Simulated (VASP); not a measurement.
A run of VASP 6.6.1:

INCAR

```
PREC     = Accurate       # precision mode
ENCUT    = 400            # plane-wave cutoff, eV
EDIFF    = 1E-6           # SCF threshold, eV
ISMEAR   = -1             # smearing method
SIGMA    = 0.02           # smearing width, eV
LREAL    = False          # projectors in reciprocal space
LASPH    = True           # aspherical terms in the spheres
NELM     = 200            # most SCF steps
ALGO     = Normal         # electronic algorithm
ISIF     = 2              # what is computed and relaxed
LWAVE    = False          # write WAVECAR
LCHARG   = False          # write CHGCAR
LNONCOLLINEAR= True           # non-collinear magnetism
MAGMOM   = 0 0 0 0 0 0 0 0 0 # initial moments
LORBIT   = 11             # projections on sites
LSORBIT  = True           # spin-orbit coupling
GGA_COMPAT= False        
LORBMOM  = True         
LMAXMIX  = 4              # l up to which the mixer works
LDIPOL   = True         
IDIPOL   = 3            
DIPOL    = 0.5 0.5 0.297
GGA      = PE             # functional
NBANDS   = 37             # bands
NELMDL   = -8
```

The input KPOINTS:

```
Automatic mesh
0
Gamma
  12 12 1
```

Contents of POSCAR:

```
CrSeS
1.0
    3.1245472748      0.0000000000      0.0000000000
   -1.5622736374      2.7059373153      0.0000000000
    0.0000000000      0.0000000000     30.2576682784
Cr S Se
1 1 1
Direct
    0.3333333333      0.6666666667      0.2994059186
    0.6666666667      0.3333333333      0.3461663648
    0.6666666667      0.3333333333      0.2467634959
```

Potentials or basis: VASP PAW PBE potentials, release 64 (Cr_pv, S, Se).

Launch:

```sh
$ cat potpaw_PBE.64/Cr_pv/POTCAR potpaw_PBE.64/S/POTCAR potpaw_PBE.64/Se/POTCAR > POTCAR
$ mpirun -np 1 vasp_ncl > vasp.out
```

Hardware: 1 thread of Intel(R) Xeon(R) 6975P-C (Granite Rapids), with other jobs on the host.

Q: How long does it take, and how much memory?

A: Wall time 8.6 min on 1 thread of Intel(R) Xeon(R) 6975P-C (Granite Rapids), on a shared host, peak memory 0.79 GiB. Counts: scf iterations 31, k points 31.
